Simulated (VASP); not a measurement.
# Ta3Tc (Pm-3m) in VASP: notebook

Ta3Tc is run at these levels: LDA; tasks: single point.

Program: VASP 6.6.1. These are calculated values, not measurements. Logs are shortened: lines on timing, memory, paths and dates and some standing lists are left out, and cuts for length are marked.

### 1 The cell of the first run

The structure is cubic, space group Pm-3m (No. 221). The conventional cell has a = 4.061 Å, b = 4.061 Å, c = 4.061 Å, α = 90.00°, β = 90.00°, γ = 90.00°. Within 3.8 Å of Tc (site symmetry m-3m) lie 12 Ta at 2.87 Å. Within 3.8 Å of Ta (site symmetry 4/mmm) lie 4 Tc at 2.87 Å and 8 Ta at 2.87 Å.

### 2 Single point, LDA

Contents of INCAR:

```
SYSTEM = Ta3Tc
ALGO = Normal
EDIFF = 1E-7
ENCUT = 520
ISIF = 2
ISMEAR = -1
LASPH = .True.
LCHARG = .False.
LREAL = .False.
LWAVE = .False.
NBANDS = 31
NELM = 100
PREC = Accurate
SIGMA = 0.1
```

Contents of KPOINTS:

```
k-points
0
Gamma
  6 6 6
  0 0 0
```

Contents of POSCAR:

```
Ta3Tc
1.0
    4.0611764675      0.0000000000      0.0000000000
    0.0000000000      4.0611764675      0.0000000000
    0.0000000000      0.0000000000      4.0611764675
Tc Ta
1 3
Direct
    0.0000000000      0.0000000000      0.0000000000
    0.0000000000      0.5000000000      0.5000000000
    0.5000000000      0.0000000000      0.5000000000
    0.5000000000      0.5000000000      0.0000000000
```

Potentials or basis: VASP PAW LDA potentials, release 64 (Tc_pv, Ta_pv).

The run is started by

```sh
> cat potpaw_LDA.64/Tc_pv/POTCAR potpaw_LDA.64/Ta_pv/POTCAR > POTCAR
> mpirun -np 1 vasp_std > vasp.out
```

OUTCAR:

```text
SYSTEM = Ta3Tc
   EDIFF = 1E-7
   ENCUT = 520
   ISIF = 2
   ISMEAR = -1
   LASPH = .True.
   LREAL = .False.
   NELM = 100
   PREC = Accurate

 ion  position               nearest neighbor table
   1  0.000  0.000  0.000-   2 2.87   3 2.87   4 2.87   2 2.87   3 2.87   2 2.87   4 2.87   2 2.87
                             3 2.87   4 2.87   3 2.87   4 2.87
   2  0.000  0.500  0.500-   1 2.87   3 2.87   4 2.87   1 2.87   4 2.87   1 2.87   3 2.87   1 2.87
                             3 2.87   4 2.87   4 2.87   3 2.87
   3  0.500  0.000  0.500-   1 2.87   2 2.87   4 2.87   1 2.87   4 2.87   2 2.87   4 2.87   4 2.87
                             1 2.87   2 2.87   1 2.87   2 2.87
   4  0.500  0.500  0.000-   1 2.87   2 2.87   3 2.87   2 2.87   3 2.87   1 2.87   3 2.87   3 2.87
                             1 2.87   2 2.87   2 2.87   1 2.87

  LATTYP: Found a simple cubic cell.
 ALAT       =     4.0611764675

  Lattice vectors:

 A1 = (   4.0611764675,   0.0000000000,   0.0000000000)
 A2 = (   0.0000000000,   4.0611764675,   0.0000000000)
 A3 = (   0.0000000000,   0.0000000000,   4.0611764675)

Analysis of symmetry for initial positions (statically):
=====================================================================
 Subroutine PRICEL returns:
 Original cell was already a primitive cell.

 Routine SETGRP: Setting up the symmetry group for a
 simple cubic supercell.

 Subroutine GETGRP returns: Found 48 space group operations
 (whereof 48 operations were pure point group operations)
 out of a pool of 48 trial point group operations.

The static configuration has the point symmetry O_h .

Analysis of symmetry for dynamics (positions and initial velocities):
=====================================================================
 Subroutine PRICEL returns:
 Original cell was already a primitive cell.

 Routine SETGRP: Setting up the symmetry group for a
 simple cubic supercell.

 Subroutine GETGRP returns: Found 48 space group operations
 (whereof 48 operations were pure point group operations)
 out of a pool of 48 trial point group operations.

The dynamic configuration has the point symmetry O_h .

 Subroutine INISYM returns: Found 48 space group operations
 (whereof 48 operations are pure point group operations),
 and found     1 'primitive' translations

----------------------------------------------------------------------------------------

                                     Primitive cell

  volume of cell :      66.9816

[... 86 lines left out ...]
   NELM   =    100;   NELMIN=  2; NELMDL= -5     # of ELM steps
   EDIFF  = 0.1E-06   stopping-criterion for ELM
   LREAL  =      F    real-space projection
   EDIFFG = 0.1E-05   stopping-criterion for IOM
   NSW    =      0    number of steps for IOM
   IBRION =     -1    ionic relax: 0-MD 1-quasi-New 2-CG
   NFREE  =      0    steps in history (QN), initial steepest desc. (CG)
   ISIF   =      2    stress and relaxation
   ISYM   =      2    0-nonsym 1-usesym 2-fastsym
   POTIM  = 0.5000    time-step for ionic-motion
   TEBEG  =    0.0;   TEEND  =   0.0 temperature during run
   PSTRESS=    0.0 pullay stress
   NELECT =      46.0000    total number of electrons
   NUPDOWN=      -1.0000    fix difference up-down
   EMIN   =  10.00;   EMAX   =-10.00  energy-range for DOS
   EFERMI =   0.00;   METHOD = LEGACY
   ISMEAR =    -1;   SIGMA  =   0.10  broadening in eV -4-tet -1-fermi 0-gaus
   EFERMI_NEDOS =   21; number of points for ismear=-14 and -15
   IALGO  =     38    algorithm
   IMIX   =      4    mixing-type and parameters
     AMIX     =   0.40;   BMIX     =  1.00
     AMIX_MAG =   1.60;   BMIX_MAG =  1.00
  volume/ion in A,a.u.               =      16.75       113.00
  Fermi-wavevector in a.u.,A,eV,Ry     =   1.444360  2.729445 28.384162  2.086177
  Thomas-Fermi vector in A             =   2.562664
   LORBIT       =      0    0 simple, 1 ext, 2 COOP (PROOUT), +10 PAW based schemes
   GGA     = CA    functional components
   LHFCALC =     F    Hartree Fock is set to
   AEXX    =    0.0000 exact exchange contribution
   IVDW    =     0    specifies the selected vdW correction
   LEPSILON=     F    determine dielectric tensor
   LRPA    =     F    only Hartree local field effects (RPA)
 non-spin polarized calculation
  energy-cutoff  :      520.00
  volume of cell :       66.98
 maximum number of plane-waves:      1856
   NGX = 15   NGY = 15   NGZ = 15

 number of electron      46.0000010 magnetization

 Free energy of the ion-electron system (eV)
  ---------------------------------------------------
  ext. energy  EPLUGINS =         0.00000000
  ---------------------------------------------------
  free energy    TOTEN  =       -49.36937061 eV

  energy without entropy =      -49.17970377  energy(sigma->0) =      -49.27453719

 E-fermi :   7.3793     XC(G=0): -13.1637

 val. band max:        7.3680087026   @ k =   0.5000   0.1667   0.0000
 cond. band min:       7.4085448695   @ k =   0.1667   0.1667   0.0000
 fundamental gap:      0.0405361669
 Fermi energy:         7.3793073466

 k-point     1 :       0.0000    0.0000    0.0000
  band No.  band energies     occupation
      1     -30.9104      2.00000
      2     -30.9104      2.00000
      3     -30.9104      2.00000
      4     -26.9195      2.00000
      5     -26.9195      2.00000
      6     -26.9195      2.00000
[... 669 lines left out ...]
     30      12.0326      0.00000
     31      12.0326      0.00000

------------------------ aborting loop because EDIFF is reached ----------------------------------------

  FORCE on cell =-STRESS in cart. coord.  units (eV):
  Direction    XX          YY          ZZ          XY          YZ          ZX
  --------------------------------------------------------------------------------------
  -------------------------------------------------------------------------------------
  Total        0.3076940      0.3076940      0.3076940      0.0000000     -0.0000000      0.0000000
  in kB        7.3599347      7.3599347      7.3599347      0.0000000     -0.0000000      0.0000000
  external PRESSURE =       7.3599347 kB  Pullay stress =       0.0000000 kB

 VOLUME and BASIS-vectors are now :
 -----------------------------------------------------------------------------
  energy-cutoff  :      520.00
  volume of cell :       66.98
      direct lattice vectors                 reciprocal lattice vectors
     4.061176468  0.000000000  0.000000000     0.246234067  0.000000000  0.000000000
     0.000000000  4.061176468  0.000000000     0.000000000  0.246234067  0.000000000
     0.000000000  0.000000000  4.061176468     0.000000000  0.000000000  0.246234067

 POSITION                                       TOTAL-FORCE (eV/Angst)
 -----------------------------------------------------------------------------------
      0.00000      0.00000      0.00000         0.000000      0.000000      0.000000
      0.00000      2.03059      2.03059         0.000000      0.000000      0.000000
      2.03059      0.00000      2.03059         0.000000      0.000000      0.000000
      2.03059      2.03059      0.00000         0.000000      0.000000      0.000000
 -----------------------------------------------------------------------------------
    total drift:                                0.000000      0.000000     -0.000000

  FREE ENERGIE OF THE ION-ELECTRON SYSTEM (eV)
  ---------------------------------------------------
  free  energy   TOTEN  =       -49.3693706076 eV

  energy  without entropy=      -49.1797037678  energy(sigma->0) =      -49.27453719
```

OSZICAR:

```text
N       E                     dE             d eps       ncg     rms          rms(c)
DAV:   1     0.496863218205E+03    0.49686E+03   -0.25962E+04  1288   0.154E+03
DAV:   2    -0.322479426046E+02   -0.52911E+03   -0.51427E+03  1359   0.465E+02
DAV:   3    -0.513006799062E+02   -0.19053E+02   -0.18202E+02  1573   0.884E+01
DAV:   4    -0.516512568466E+02   -0.35058E+00   -0.34776E+00  1447   0.114E+01
DAV:   5    -0.516603144430E+02   -0.90576E-02   -0.90539E-02  1591   0.150E+00    0.278E+01
DAV:   6    -0.500238090827E+02    0.16365E+01   -0.38360E+00  1319   0.129E+01    0.121E+01
DAV:   7    -0.504443892446E+02   -0.42058E+00   -0.63289E+00  1460   0.130E+01    0.951E+00
DAV:   8    -0.493722155142E+02    0.10722E+01   -0.29709E+00  1440   0.933E+00    0.981E-01
DAV:   9    -0.493706475732E+02    0.15679E-02   -0.74306E-02  1432   0.147E+00    0.341E-01
DAV:  10    -0.493693808241E+02    0.12667E-02   -0.39600E-03  1554   0.429E-01    0.103E-01
DAV:  11    -0.493693819035E+02   -0.10794E-05   -0.29413E-04  1516   0.996E-02    0.395E-02
DAV:  12    -0.493693713157E+02    0.10588E-04   -0.27573E-05  1570   0.313E-02    0.134E-02
DAV:  13    -0.493693706857E+02    0.63003E-06   -0.64710E-06  1616   0.136E-02    0.342E-03
DAV:  14    -0.493693706076E+02    0.78047E-07   -0.32923E-07  1290   0.396E-03
   1 F= -.49369371E+02 E0= -.49274537E+02  d E =-.189667E+00
```

Wall time 22 s (1 thread of Intel Xeon 6975P-C (Granite Rapids), shared host); peak memory 0.17 GiB.

Results:

| Item | Value |
| --- | --- |
| Free energy | -49.3694 eV |
| Pressure | 0.7 GPa |
| Band gap on the k mesh | zero (bands 23 and 24 overlap by 3.53 eV) |

Levels at points of the mesh, in eV from the Fermi level:
```tsv
k point	band 20	band 21	band 22	band 23	band 24	band 25	band 26	band 27
(0.00, 0.00, 0.00)	-0.25	-0.25	-0.25	2.38	2.38	3.61	3.61	3.61
(0.50, 0.00, 0.00)	-1.87	-1.32	-1.32	-0.41	0.74	1.51	1.51	1.61
(0.50, 0.50, 0.00)	-1.48	-1.46	-1.30	-1.15	-1.15	-0.31	1.81	1.81
(0.50, 0.50, 0.50)	-0.55	-0.55	0.08	0.08	0.08	1.15	1.15	1.15
```

Caveat: spin-orbit coupling is left out, which moves the levels of the heavy elements.

### 3 Single point, LDA

Contents of INCAR:

```
ALGO = Normal
EDIFF = 1E-7
ENCUT = 520
GGA = CA
ISIF = 2
ISMEAR = -1
LASPH = True
LCHARG = False
LREAL = False
LWAVE = False
NBANDS = 31
NELM = 100
PREC = Accurate
SIGMA = 0.1
```

Contents of KPOINTS:

```
k-points
0
Gamma
  6 6 6
```

POSCAR is that of step 2.

Potentials or basis: VASP PAW LDA potentials, release 64 (Tc_pv, Ta_pv).

The run is started by

```sh
> cat potpaw_LDA.64/Tc_pv/POTCAR potpaw_LDA.64/Ta_pv/POTCAR > POTCAR
> mpirun -np 1 vasp_std > vasp.out
```

Run time: 21 s. Hardware: 1 thread of Intel Xeon 6975P-C (Granite Rapids), shared host; peak memory 0.17 GiB.

It converged, with:

| Item | Value |
| --- | --- |
| Free energy | -49.3694 eV |
| Pressure | 0.7 GPa |
| Band gap on the k mesh | zero (bands 23 and 24 overlap by 3.53 eV) |

Levels at points of the mesh, in eV from the Fermi level:
```
           k point  band 19  band 20  band 21  band 22  band 23  band 24  band 25  band 26  band 27  band 28
(0.00, 0.00, 0.00)    -4.07    -0.25    -0.25    -0.25     2.38     2.38     3.61     3.61     3.61     5.21
(0.50, 0.00, 0.00)    -1.87    -1.87    -1.32    -1.32    -0.41     0.74     1.51     1.51     1.61     2.27
(0.50, 0.50, 0.00)    -1.95    -1.48    -1.46    -1.30    -1.15    -1.15    -0.31     1.81     1.81     1.85
(0.50, 0.50, 0.50)    -0.55    -0.55    -0.55     0.08     0.08     0.08     1.15     1.15     1.15     1.32
```

Caveat: spin-orbit coupling is left out, which moves the levels of the heavy elements.

The gap in the log of VASP goes by the Fermi energy; the results here count the filled bands.